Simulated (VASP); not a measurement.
# HfSiO4 (C2/c) in VASP: single point with PBE

Aim: the single point of HfSiO4 with PBE.

Everything below comes from runs of VASP 6.6.1. Logs are shortened: lines on timing, memory, paths and dates and some standing lists are left out, and cuts for length are marked.

### Step 1. The cell of the first run

It takes space group C2/c (No. 15, monoclinic). The conventional cell has a = 6.015 Å, b = 9.400 Å, c = 5.580 Å, α = 90.00°, β = 122.61°, γ = 90.00°. Hf (site symmetry 2) has 8 O at 2.14 to 2.28 Å within 2.8 Å. Si (site symmetry 2) has 4 O at 1.64 Å within 2.2 Å. Within 2.3 Å of O (site symmetry 1) lie 1 Si at 1.64 Å and 2 Hf at 2.14 to 2.28 Å. O (site symmetry 1) has 1 Si at 1.64 Å and 2 Hf at 2.14 to 2.27 Å within 2.3 Å.

### Step 2. Single point, PBE

File INCAR:

```
PREC = Accurate
ENCUT = 600
EDIFF = 1E-6
ISMEAR = 0
SIGMA = 0.01
LREAL = F
LASPH = T
NELM = 120
ALGO = Normal
ISIF = 2
LWAVE = F
LCHARG = F
GGA = PE
NBANDS = 94
GGA_COMPAT = F
```

File KPOINTS:

```
Automatic mesh
0
Gamma
  1 1 1
  0.25 0.25 0.25
```

File POSCAR:

```
HfSiO4
1.0
    6.6465279200      0.0000000000      0.0000000000
    0.0000000000      6.6465279200      0.0000000000
    0.0000000000      0.0000000000      6.0147349600
Hf Si O
4 4 16
Direct
   -0.0005291118      0.0005291118      0.0000000000
    0.4994708882      0.5005291118      0.5000000000
    0.0005291118      0.4994708882      0.2500000000
    0.5005291118     -0.0005291118      0.7500000000
   -0.0004019702      0.5004019702      0.7500000000
    0.4995980298      0.0004019702      0.2500000000
    0.0004019702     -0.0004019702      0.5000000000
    0.5004019702      0.4995980298      0.0000000000
    0.0007124003      0.8156834396      0.3185036426
    0.5007124003      0.3156834396      0.8185036426
    0.1839640676      0.5006454359      0.5691485930
    0.6839640676      0.0006454359      0.0691485930
    0.3156834396      0.0007124003      0.0685036426
    0.8156834396      0.5007124003      0.5685036426
    0.0006454359      0.1839640676      0.3191485930
    0.5006454359      0.6839640676      0.8191485930
    0.3160359324      0.4993545641      0.1808514070
    0.8160359324     -0.0006454359      0.6808514070
   -0.0007124003      0.6843165604      0.9314963574
    0.4992875997      0.1843165604      0.4314963574
   -0.0006454359      0.3160359324      0.9308514070
    0.4993545641      0.8160359324      0.4308514070
    0.1843165604     -0.0007124003      0.6814963574
    0.6843165604      0.4992875997      0.1814963574
```

Potentials or basis: VASP PAW PBE potentials, release 64 (Hf_pv, Si, O).

On the command line:

```console
cat potpaw_PBE.64/Hf_pv/POTCAR potpaw_PBE.64/Si/POTCAR potpaw_PBE.64/O/POTCAR > POTCAR
mpirun -np 1 vasp_std > vasp.out
```

OUTCAR:

```text
PREC = Accurate
   ENCUT = 600
   EDIFF = 1E-6
   ISMEAR = 0
   LREAL = F
   LASPH = T
   NELM = 120
   ISIF = 2
   GGA = PE

 ion  position               nearest neighbor table
   1  0.999  0.001  0.000-  12 2.14  21 2.14  19 2.14  13 2.14  15 2.27  18 2.27   9 2.28  23 2.28
                             7 3.01   7 3.01   3 3.64   4 3.64   4 3.65   3 3.65
   2  0.499  0.501  0.500-  11 2.14  22 2.14  20 2.14  14 2.14  16 2.27  17 2.27  10 2.28  24 2.28
                             8 3.01   8 3.01   3 3.64   4 3.64   3 3.65   4 3.65
   3  0.001  0.499  0.250-  15 2.14  17 2.14   9 2.14  24 2.14  21 2.27  11 2.27  14 2.28  19 2.28
                             5 3.01   5 3.01   1 3.64   2 3.64   1 3.65   2 3.65
   4  0.501  0.999  0.750-  16 2.14  18 2.14  10 2.14  23 2.14  22 2.27  12 2.27  13 2.28  20 2.28
                             6 3.01   6 3.01   1 3.64   2 3.64   2 3.65   1 3.65
   5  1.000  0.500  0.750-  11 1.64  21 1.64  19 1.64  14 1.64   3 3.01   3 3.01
   6  0.500  0.000  0.250-  12 1.64  22 1.64  20 1.64  13 1.64   4 3.01   4 3.01
   7  0.000  1.000  0.500-  15 1.64  18 1.64   9 1.64  23 1.64   1 3.01   1 3.01
   8  0.500  0.500  0.000-  16 1.64  17 1.64  10 1.64  24 1.64   2 3.01   2 3.01
   9  0.001  0.816  0.319-   7 1.64   3 2.14   1 2.28
  10  0.501  0.316  0.819-   8 1.64   4 2.14   2 2.28
  11  0.184  0.501  0.569-   5 1.64   2 2.14   3 2.27
  12  0.684  0.001  0.069-   6 1.64   1 2.14   4 2.27
  13  0.316  0.001  0.069-   6 1.64   1 2.14   4 2.28
  14  0.816  0.501  0.569-   5 1.64   2 2.14   3 2.28
[... 8 lines left out ...]
  23  0.184  0.999  0.681-   7 1.64   4 2.14   1 2.28
  24  0.684  0.499  0.181-   8 1.64   3 2.14   2 2.28

  LATTYP: Found a simple tetragonal cell.
 ALAT       =     6.6465279200
 C/A-ratio  =     0.9049439094

  Lattice vectors:

 A1 = (   6.6465279200,   0.0000000000,   0.0000000000)
 A2 = (   0.0000000000,   6.6465279200,   0.0000000000)
 A3 = (   0.0000000000,   0.0000000000,   6.0147349600)

Analysis of symmetry for initial positions (statically):
=====================================================================
 Subroutine PRICEL returns following result:

  LATTYP: Found a body centered tetragonal cell.
 ALAT       =     6.6465279200
 C/A-ratio  =     0.9049439094

  Lattice vectors:

 A1 = (  -3.3232639600,  -3.3232639600,  -3.0073674800)
 A2 = (   3.3232639600,   3.3232639600,  -3.0073674800)
 A3 = (   3.3232639600,  -3.3232639600,   3.0073674800)

   2 primitive cells build up your supercell.

 Routine SETGRP: Setting up the symmetry group for a
 simple tetragonal supercell.

 Subroutine GETGRP returns: Found  4 space group operations
 (whereof  2 operations were pure point group operations)
 out of a pool of 16 trial point group operations.

The static configuration has the point symmetry C_2 .
 The point group associated with its full space group is C_2h.

Analysis of symmetry for dynamics (positions and initial velocities):
=====================================================================
 Subroutine PRICEL returns following result:

  LATTYP: Found a body centered tetragonal cell.
 ALAT       =     6.6465279200
 C/A-ratio  =     0.9049439094

  Lattice vectors:

 A1 = (  -3.3232639600,  -3.3232639600,  -3.0073674800)
 A2 = (   3.3232639600,   3.3232639600,  -3.0073674800)
 A3 = (   3.3232639600,  -3.3232639600,   3.0073674800)

   2 primitive cells build up your supercell.

 Routine SETGRP: Setting up the symmetry group for a
 simple tetragonal supercell.

 Subroutine GETGRP returns: Found  4 space group operations
 (whereof  2 operations were pure point group operations)
 out of a pool of 16 trial point group operations.

The dynamic configuration has the point symmetry C_2 .
 The point group associated with its full space group is C_2h.

 Subroutine INISYM returns: Found  4 space group operations
 (whereof  2 operations are pure point group operations),
 and found     2 'primitive' translations

----------------------------------------------------------------------------------------

                                     Primitive cell

  volume of cell :     132.8545

  direct lattice vectors                    reciprocal lattice vectors
    -3.323263960 -3.323263960 -3.007367480     0.000000000 -0.150454495 -0.166258365
     3.323263960  3.323263960 -3.007367480     0.150454495  0.000000000 -0.166258365
[... 29 lines left out ...]
                 9          18
                10          19
                11          21
                12          23

----------------------------------------------------------------------------------------

 KPOINTS: Automatic mesh

Automatic generation of k-mesh.
 Grid dimensions read from file:
 generate k-points for:    1    1    1

 Generating k-lattice:

  Cartesian coordinates                     Fractional coordinates (reciprocal lattice)
     0.150454495  0.000000000  0.000000000     1.000000000  0.000000000  0.000000000
     0.000000000  0.150454495  0.000000000     0.000000000  1.000000000  0.000000000
     0.000000000  0.000000000  0.166258365     0.000000000  0.000000000  1.000000000

  Length of vectors
     0.150454495  0.150454495  0.166258365

  Shift w.r.t. Gamma in fractional coordinates (k-lattice)
     0.250000000  0.250000000  0.250000000

 Subroutine IBZKPT returns following result:
 ===========================================

 Found      3 irreducible k-points:

 Following reciprocal coordinates:
            Coordinates               Weight
  0.250000  0.250000  0.250000      2.000000
 -0.250000  0.250000  0.250000      4.000000
 -0.250000 -0.250000  0.250000      2.000000
   k-points           NKPTS =      3   k-points in BZ     NKDIM =      3   number of bands    NBANDS=     94
   number of dos      NEDOS =    301   number of ions     NIONS =     24
   total plane-waves  NPLWV = 139968
   dimension x,y,z NGX =    54 NGY =   54 NGZ =   48
   dimension x,y,z NGXF=   108 NGYF=  108 NGZF=   96
   ions per type =               4   4  16
   NGX,Y,Z   is equivalent  to a cutoff of  13.51, 13.51, 13.27 a.u.
   NGXF,Y,Z  is equivalent  to a cutoff of  27.01, 27.01, 26.53 a.u.
 SYSTEM =  unknown system
   PREC   = accura    normal or accurate (medium, high low for compatibility)
   ISTART =      0    job   : 0-new  1-cont  2-samecut
   ICHARG =      2    charge: 1-file 2-atom 10-const
   ISPIN  =      1    spin polarized calculation?
   LNONCOLLINEAR =      F non collinear calculations
   LSORBIT =      F    spin-orbit coupling
   LASPH  =      T    aspherical Exc in radial PAW
   ENCUT  =  600.0 eV  44.10 Ry    6.64 a.u.  13.27 13.27 12.01*2*pi/ulx,y,z
   NELM   =    120;   NELMIN=  2; NELMDL= -5     # of ELM steps
   EDIFF  = 0.1E-05   stopping-criterion for ELM
   LREAL  =      F    real-space projection
   EDIFFG = 0.1E-04   stopping-criterion for IOM
   NSW    =      0    number of steps for IOM
   IBRION =     -1    ionic relax: 0-MD 1-quasi-New 2-CG
   NFREE  =      0    steps in history (QN), initial steepest desc. (CG)
   ISIF   =      2    stress and relaxation
   ISYM   =      2    0-nonsym 1-usesym 2-fastsym
   POTIM  = 0.5000    time-step for ionic-motion
   TEBEG  =    0.0;   TEEND  =   0.0 temperature during run
   PSTRESS=    0.0 pullay stress
   NELECT =     152.0000    total number of electrons
   NUPDOWN=      -1.0000    fix difference up-down
   EMIN   =  10.00;   EMAX   =-10.00  energy-range for DOS
   EFERMI =   0.00;   METHOD = LEGACY
   ISMEAR =     0;   SIGMA  =   0.01  broadening in eV -4-tet -1-fermi 0-gaus
   EFERMI_NEDOS =   21; number of points for ismear=-14 and -15
   IALGO  =     38    algorithm
   IMIX   =      4    mixing-type and parameters
     AMIX     =   0.40;   BMIX     =  1.00
     AMIX_MAG =   1.60;   BMIX_MAG =  1.00
  volume/ion in A,a.u.               =      11.07        74.71
  Fermi-wavevector in a.u.,A,eV,Ry     =   1.359004  2.568145 25.128478  1.846891
  Thomas-Fermi vector in A             =   2.485789
   LORBIT       =      0    0 simple, 1 ext, 2 COOP (PROOUT), +10 PAW based schemes
   GGA     = PE    functional components
   LHFCALC =     F    Hartree Fock is set to
   AEXX    =    0.0000 exact exchange contribution
   IVDW    =     0    specifies the selected vdW correction
   LEPSILON=     F    determine dielectric tensor
   LRPA    =     F    only Hartree local field effects (RPA)
 non-spin polarized calculation
 Gauss-broadening in eV      SIGMA  =   0.01
  energy-cutoff  :      600.00
  volume of cell :      265.71
 maximum number of plane-waves:      8858
 NGX is ok and might be reduce to    54
   NGX = 27   NGY = 27   NGZ = 25

 number of electron     151.9999918 magnetization

 Free energy of the ion-electron system (eV)
  ---------------------------------------------------
  ext. energy  EPLUGINS =         0.00000000
  ---------------------------------------------------
  free energy    TOTEN  =      -217.41230095 eV

  energy without entropy =     -217.41230095  energy(sigma->0) =     -217.41230095

 E-fermi :   2.9207     XC(G=0): -10.9372

 val. band max:        2.8494158119   @ k =   0.2500   0.2500   0.2500
 cond. band min:       8.4450115753   @ k =   0.2500   0.2500   0.2500
 fundamental gap:      5.5955957634
 Fermi energy:         2.9207223913

 k-point     1 :       0.2500    0.2500    0.2500
  band No.  band energies     occupation
      1     -26.4225      2.00000
      2     -26.4209      2.00000
      3     -26.4098      2.00000
      4     -26.3930      2.00000
      5     -26.3687      2.00000
      6     -26.3530      2.00000
[... 262 lines left out ...]
     87       9.9647      0.00000
     88      10.1468      0.00000
 [bands above 88 left out]

------------------------ aborting loop because EDIFF is reached ----------------------------------------

  FORCE on cell =-STRESS in cart. coord.  units (eV):
  Direction    XX          YY          ZZ          XY          YZ          ZX
  --------------------------------------------------------------------------------------
  -------------------------------------------------------------------------------------
  Total       -3.3417569     -3.3417569     -3.0200626      0.0048393     -0.0093699     -0.0093699
  in kB      -20.1501962    -20.1501962    -18.2104371      0.0291800     -0.0564988     -0.0564990
  external PRESSURE =     -19.5036098 kB  Pullay stress =       0.0000000 kB

 VOLUME and BASIS-vectors are now :
 -----------------------------------------------------------------------------
  energy-cutoff  :      600.00
  volume of cell :      265.71
      direct lattice vectors                 reciprocal lattice vectors
     6.646527920  0.000000000  0.000000000     0.150454495  0.000000000  0.000000000
     0.000000000  6.646527920  0.000000000     0.000000000  0.150454495  0.000000000
     0.000000000  0.000000000  6.014734960     0.000000000  0.000000000  0.166258365

 POSITION                                       TOTAL-FORCE (eV/Angst)
 -----------------------------------------------------------------------------------
      6.64301      0.00352      0.00000         0.069688     -0.069688     -0.000000
      3.31975      3.32678      3.00737         0.069688     -0.069688     -0.000000
      0.00352      3.31975      1.50368        -0.069688      0.069688     -0.000000
      3.32678      6.64301      4.51105        -0.069688      0.069688     -0.000000
      6.64386      3.32594      4.51105        -0.035556      0.035556     -0.000000
      3.32059      0.00267      1.50368        -0.035556      0.035556     -0.000000
[... 16 lines left out ...]
      1.22507      6.64179      4.09902         0.100392      0.018129      0.128718
      4.54833      3.31853      1.09165         0.100392      0.018129      0.128718
 -----------------------------------------------------------------------------------
    total drift:                               -0.000000      0.000000     -0.000000

  FREE ENERGIE OF THE ION-ELECTRON SYSTEM (eV)
  ---------------------------------------------------
  free  energy   TOTEN  =      -217.4123009502 eV

  energy  without entropy=     -217.4123009502  energy(sigma->0) =     -217.41230095
```

It took 2.4 min on 1 thread of AMD EPYC (Zen 3), shared host; peak memory 0.38 GiB.

What came out:

```
Free energy            : -217.4123 eV
Pressure               : -2.0 GPa
Largest force          : 0.204 eV/Å
Band gap on the k mesh : 5.60 eV
```

Forces on the atoms (eV/Å):
```
Hf   0.070 -0.070  0.000
Hf   0.070 -0.070  0.000
Hf  -0.070  0.070  0.000
Hf  -0.070  0.070  0.000
Si  -0.036  0.036  0.000
Si  -0.036  0.036  0.000
Si   0.036 -0.036  0.000
Si   0.036 -0.036  0.000
O   -0.018 -0.100 -0.129
O   -0.018 -0.100 -0.129
O    0.137 -0.016 -0.151
O    0.137 -0.016 -0.151
O   -0.100 -0.018 -0.129
O   -0.100 -0.018 -0.129
O   -0.016  0.137 -0.151
O   -0.016  0.137 -0.151
O   -0.137  0.016  0.151
O   -0.137  0.016  0.151
O    0.018  0.100  0.129
O    0.018  0.100  0.129
O    0.016 -0.137  0.151
O    0.016 -0.137  0.151
O    0.100  0.018  0.129
O    0.100  0.018  0.129
```

Levels at points of the mesh, in eV from the valence-band top:
```csv
k point,band 74,band 75,band 76,band 77,band 78,band 79
"(0.25, 0.25, 0.25)",-0.36,-0.32,0.00,5.60,5.74,5.78
```

Caveat: spin-orbit coupling is left out, which moves the levels of the heavy elements; a shifted mesh leaves out Γ, where band edges can lie. A k mesh can miss the band edges.
